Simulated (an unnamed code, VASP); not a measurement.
# One calculation of AlGa3Sb4, two programs

Contents of INCAR:

```
PREC = Accurate
ENCUT = 600
EDIFF = 1E-7
ISMEAR = 0
SIGMA = 0.01
LREAL = False
LASPH = True
NELM = 100
ALGO = Normal
ISIF = 3
LWAVE = False
LCHARG = False
GGA = PE
IBRION = 2
NSW = 100
EDIFFG = -0.01
```

File KPOINTS:

```
Automatic mesh
0
Gamma
  6 6 6
```

POSCAR

```
AlGa3Sb4
1.0
    6.2039830980      0.0000000000      0.0000000000
    0.0000000000      6.2039830980      0.0000000000
    0.0000000000      0.0000000000      6.2039830980
Al Ga Sb
1 3 4
Direct
    0.5000000000      0.5000000000      0.5000000000
    0.5000000000      0.0000000000      0.0000000000
    0.0000000000      0.5000000000      0.0000000000
    0.0000000000      0.0000000000      0.5000000000
    0.7501205654      0.7501205654      0.2498794346
    0.7501205654      0.2498794346      0.7501205654
    0.2498794346      0.7501205654      0.7501205654
    0.2498794346      0.2498794346      0.2498794346
```

Input for the unnamed code:

```yaml
crystal:
  lattice:
    - [6.203983098, 0.0, 0.0]
    - [0.0, 6.203983098, 0.0]
    - [0.0, 0.0, 6.203983098]
  atoms:
    - { symbol: Al, position: [0.5, 0.5, 0.5] }
    - { symbol: Ga, position: [0.5, 0.0, 0.0] }
    - { symbol: Ga, position: [0.0, 0.5, 0.0] }
    - { symbol: Ga, position: [0.0, 0.0, 0.5] }
    - { symbol: Sb, position: [0.7501205654, 0.7501205654, 0.2498794346] }
    - { symbol: Sb, position: [0.7501205654, 0.2498794346, 0.7501205654] }
    - { symbol: Sb, position: [0.2498794346, 0.7501205654, 0.7501205654] }
    - { symbol: Sb, position: [0.2498794346, 0.2498794346, 0.2498794346] }
basis:
  ecutwfc: 420
kpoints:
  mp_grid: { grid: [6, 6, 6] }
hamiltonian:
  xc: pbe
scf:
  occupations: { method: gaussian, width: 0.01 }
output:
  forces: true
  stress: true
  eigenvalues: true
  write_density: true
  write_potential: true
  elf: true
  volumetric_format: npy
relax:
  adjacent_minimum: "off"
  f_tol: 0.01
  max_steps: 80
  cell: { stress_tol: 0.05 }
```

Alike in both runs: task relaxation of cell and atoms; functional PBE; k mesh 6 × 6 × 6; occupations gaussian, width 0.01 eV; no spin polarisation.

|  | VASP | unnamed code |
| --- | --- | --- |
| version | VASP 6.6.1 | unnamed code |
| potentials or method | VASP PAW PBE potentials, release 64 (Al, Ga_d, Sb) | scalar-relativistic, plane waves, PAW |
| plane-wave cutoff (eV) | 600 | 420 |
| valence electrons in the cell | 62 | 102 |

```csv
,VASP,unnamed code,unnamed code less VASP
"gap on the k mesh at the Fermi level, each at its own relaxed structure (eV)",0.04,0.05,+0.011
relaxed volume (Å³/atom),30.08,30.03,-0.053
relaxed length of the cell vector where the two differ most in proportion (Å),6.220,6.216,-0.0037
```

VASP's potentials hold 62 valence electrons a cell and the unnamed code's 102, so a difference there can come from the potentials and not from the codes.

Neither program's run includes spin-orbit coupling.

How long it took:

- unnamed code: 64 s of wall time on 1 thread of an Intel Xeon 6975P-C (Granite Rapids), started by `dft run input.yaml --threads 1 --pin off --max-ram 2560MiB --backend cpu --events-out ev --progress --plain --runs-dir out`.

Each time is that of a single run on a shared host, so it is rough. The unnamed code's time covers its whole relaxation, of 4 steps. The unnamed code was a development build. These times show the scale of the cost.
